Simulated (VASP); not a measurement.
# TiTe (Fm-3m) in VASP: notebook

The runs below take TiTe through single point, relaxation of cell and atoms, with r2SCAN, PBEsol.

Everything below comes from runs of VASP 6.6.1. Logs are shortened: lines on timing, memory, paths and dates and some standing lists are left out, and cuts for length are marked.

### 1 The cell of the first run

Symmetry: Fm-3m, No. 225, cubic system. The conventional cell has a = 5.642 Å, b = 5.642 Å, c = 5.642 Å, α = 90.00°, β = 90.00°, γ = 90.00°. Within 3.7 Å of Ti (site symmetry m-3m) lie 6 Te at 2.82 Å. Within 3.7 Å of Te (site symmetry m-3m) lie 6 Ti at 2.82 Å.

### 2 Single point, r2SCAN

POSCAR reads:

```
TiTe
1.0
    0.0000000000      2.8210335480      2.8210335480
    2.8210335480      0.0000000000      2.8210335480
    2.8210335480      2.8210335480      0.0000000000
Ti Te
1 1
Direct
    0.5000000000      0.5000000000      0.5000000000
    0.0000000000      0.0000000000      0.0000000000
```

INCAR.step1 reads:

```
  ALGO = Normal
  EDIFF = 1E-5
  ENCUT = 550
  GGA = PE
  GGA_COMPAT = F
  ISMEAR = -1
  LASPH = T
  LCHARG = F
  LREAL = F
  LWAVE = T
  NBANDS = 16
  NELM = 120
  PREC = Accurate
  SIGMA = 0.05
```

INCAR.step2 reads:

```
  ALGO = Normal
  EDIFF = 1E-6
  ENCUT = 550
  GGA_COMPAT = F
  ISIF = 2
  ISMEAR = -1
  ISTART = 1
  LASPH = T
  LCHARG = T
  LELF = T
  LMIXTAU = T
  LREAL = F
  LVHAR = T
  LWAVE = F
  METAGGA = R2SCAN
  NBANDS = 16
  NELM = 120
  PREC = Accurate
  SIGMA = 0.05
```

KPOINTS reads:

```
k-points
0
Gamma
  8 8 8
```

Potentials or basis: VASP PAW PBE potentials, release 64 (Ti_sv, Te).

Started as:

```
$ cat potpaw_PBE.64/Ti_sv/POTCAR potpaw_PBE.64/Te/POTCAR > POTCAR
$ cp INCAR.step1 INCAR
$ mpirun -np 1 vasp_std > vasp.out
$ cp INCAR.step2 INCAR
$ mpirun -np 1 vasp_std > vasp.out
```

OUTCAR:

```text
EDIFF = 1E-6
   ENCUT = 550
   ISIF = 2
   ISMEAR = -1
   ISTART = 1
   LASPH = T
   LREAL = F
   METAGGA = R2SCAN
   NELM = 120
   PREC = Accurate

 ion  position               nearest neighbor table
   1  0.500  0.500  0.500-   2 2.82   2 2.82   2 2.82   2 2.82   2 2.82   2 2.82
   2  0.000  0.000  0.000-   1 2.82   1 2.82   1 2.82   1 2.82   1 2.82   1 2.82

  LATTYP: Found a face centered cubic cell.
 ALAT       =     5.6420670960

  Lattice vectors:

 A1 = (   0.0000000000,   2.8210335480,   2.8210335480)
 A2 = (   2.8210335480,   0.0000000000,   2.8210335480)
 A3 = (   2.8210335480,   2.8210335480,   0.0000000000)

Analysis of symmetry for initial positions (statically):
=====================================================================
 Subroutine PRICEL returns:
 Original cell was already a primitive cell.

 Routine SETGRP: Setting up the symmetry group for a
 face centered cubic supercell.

 Subroutine GETGRP returns: Found 48 space group operations
 (whereof 48 operations were pure point group operations)
 out of a pool of 48 trial point group operations.

The static configuration has the point symmetry O_h .

Analysis of symmetry for dynamics (positions and initial velocities):
=====================================================================
 Subroutine PRICEL returns:
 Original cell was already a primitive cell.

 Routine SETGRP: Setting up the symmetry group for a
 face centered cubic supercell.

 Subroutine GETGRP returns: Found 48 space group operations
 (whereof 48 operations were pure point group operations)
 out of a pool of 48 trial point group operations.

The dynamic configuration has the point symmetry O_h .

 Subroutine INISYM returns: Found 48 space group operations
 (whereof 48 operations are pure point group operations),
 and found     1 'primitive' translations

----------------------------------------------------------------------------------------

                                     Primitive cell

  volume of cell :      44.9009

  direct lattice vectors                    reciprocal lattice vectors
     0.000000000  2.821033548  2.821033548    -0.177240005  0.177240005  0.177240005
     2.821033548  0.000000000  2.821033548     0.177240005 -0.177240005  0.177240005
     2.821033548  2.821033548  0.000000000     0.177240005  0.177240005 -0.177240005

  length of vectors
     3.989543903  3.989543903  3.989543903     0.306988694  0.306988694  0.306988694

  position of ions in fractional coordinates (direct lattice)
     0.500000000  0.500000000  0.500000000
[... 79 lines left out ...]
   LREAL  =      F    real-space projection
   EDIFFG = 0.1E-04   stopping-criterion for IOM
   NSW    =      0    number of steps for IOM
   IBRION =     -1    ionic relax: 0-MD 1-quasi-New 2-CG
   NFREE  =      0    steps in history (QN), initial steepest desc. (CG)
   ISIF   =      2    stress and relaxation
   ISYM   =      2    0-nonsym 1-usesym 2-fastsym
   POTIM  = 0.5000    time-step for ionic-motion
   TEBEG  =    0.0;   TEEND  =   0.0 temperature during run
   PSTRESS=    0.0 pullay stress
   NELECT =      18.0000    total number of electrons
   NUPDOWN=      -1.0000    fix difference up-down
   EMIN   =  10.00;   EMAX   =-10.00  energy-range for DOS
   EFERMI =   0.00;   METHOD = LEGACY
   ISMEAR =    -1;   SIGMA  =   0.05  broadening in eV -4-tet -1-fermi 0-gaus
   EFERMI_NEDOS =   21; number of points for ismear=-14 and -15
   IALGO  =     38    algorithm
   IMIX   =      4    mixing-type and parameters
     AMIX     =   0.40;   BMIX     =  1.00
     AMIX_MAG =   1.60;   BMIX_MAG =  1.00
  volume/ion in A,a.u.               =      22.45       151.50
  Fermi-wavevector in a.u.,A,eV,Ry     =   1.207112  2.281110 19.825299  1.457118
  Thomas-Fermi vector in A             =   2.342759
   LORBIT       =      0    0 simple, 1 ext, 2 COOP (PROOUT), +10 PAW based schemes
   METAGGA = R2SCAN    functional components
   LHFCALC =     F    Hartree Fock is set to
   AEXX    =    0.0000 exact exchange contribution
   IVDW    =     0    specifies the selected vdW correction
   LEPSILON=     F    determine dielectric tensor
   LRPA    =     F    only Hartree local field effects (RPA)
 non-spin polarized calculation
  energy-cutoff  :      550.00
  volume of cell :       44.90
 maximum number of plane-waves:      1363
 NGX is ok and might be reduce to    32
   NGX = 15   NGY = 15   NGZ = 15

 number of electron      18.0000001 magnetization

 Free energy of the ion-electron system (eV)
  ---------------------------------------------------
  ext. energy  EPLUGINS =         0.00000000
  ---------------------------------------------------
  free energy    TOTEN  =       -39.19723286 eV

  energy without entropy =      -39.16944052  energy(sigma->0) =      -39.18333669

 E-fermi :   9.5221     XC(G=0): -11.1644

 val. band max:        9.5179207718   @ k =  -0.3750   0.2500   0.0000
 cond. band min:       9.5354902244   @ k =   0.5000   0.5000   0.0000
 fundamental gap:      0.0175694526
 Fermi energy:         9.5220727579

 k-point     1 :       0.0000    0.0000    0.0000
  band No.  band energies     occupation
      1     -50.7134      2.00000
      2     -25.9689      2.00000
      3     -25.9689      2.00000
      4     -25.9689      2.00000
      5      -5.0000      2.00000
      6       7.8758      2.00000
[... 433 lines left out ...]
      3     -25.9795      2.00000
      4     -25.9734      2.00000
      5      -3.2884      2.00000
      6       2.7657      2.00000
[... 8 lines left out ...]
     15      15.1171      0.00000
     16      16.9536      0.00000

 [... further k-points ...]

------------------------ aborting loop because EDIFF is reached ----------------------------------------

  FORCE on cell =-STRESS in cart. coord.  units (eV):
  Direction    XX          YY          ZZ          XY          YZ          ZX
  --------------------------------------------------------------------------------------
  -------------------------------------------------------------------------------------
  Total        0.0563667      0.0563667      0.0563667      0.0000000     -0.0000000      0.0000000
  in kB        2.0113073      2.0113073      2.0113073      0.0000000     -0.0000000      0.0000000
  external PRESSURE =       2.0113073 kB  Pullay stress =       0.0000000 kB

 VOLUME and BASIS-vectors are now :
 -----------------------------------------------------------------------------
  energy-cutoff  :      550.00
  volume of cell :       44.90
      direct lattice vectors                 reciprocal lattice vectors
     0.000000000  2.821033548  2.821033548    -0.177240005  0.177240005  0.177240005
     2.821033548  0.000000000  2.821033548     0.177240005 -0.177240005  0.177240005
     2.821033548  2.821033548  0.000000000     0.177240005  0.177240005 -0.177240005

 POSITION                                       TOTAL-FORCE (eV/Angst)
 -----------------------------------------------------------------------------------
      2.82103      2.82103      2.82103        -0.000000     -0.000000      0.000000
      0.00000      0.00000      0.00000         0.000000      0.000000     -0.000000
 -----------------------------------------------------------------------------------
    total drift:                               -0.000000     -0.000000      0.000000

  FREE ENERGIE OF THE ION-ELECTRON SYSTEM (eV)
  ---------------------------------------------------
  free  energy   TOTEN  =       -39.1972328594 eV

  energy  without entropy=      -39.1694405214  energy(sigma->0) =      -39.18333669
```

Wall time 48 s (1 thread of Intel Xeon Platinum 8488C (Sapphire Rapids), shared host); peak memory 0.19 GiB.

What came out:

- Free energy: -39.1972 eV
- Pressure: 0.2 GPa
- Band gap on the k mesh: zero (band 9 reaches 9.88 eV, above the bottom of band 10 at 8.70 eV)

Levels at points of the mesh, in eV from the Fermi level:
```csv
k point,band 5,band 6,band 7,band 8,band 9,band 10,band 11,band 12,band 13,band 14
"(0.00, 0.00, 0.00)",-14.52,-1.65,-1.65,-1.65,-0.83,-0.83,-0.83,-0.53,-0.53,3.89
"(0.50, 0.00, 0.00)",-12.92,-7.35,-4.18,-4.18,0.36,0.36,0.65,2.57,3.56,3.56
"(0.50, 0.50, 0.00)",-12.84,-6.42,-3.72,-3.72,-2.09,0.01,0.74,0.74,0.93,2.20
```

Caveat: the PAW data sets were made with another functional, which shifts forces and pressure a little; spin-orbit coupling is left out, which moves the levels of the heavy elements.

(Continued in part 2 of 2.)
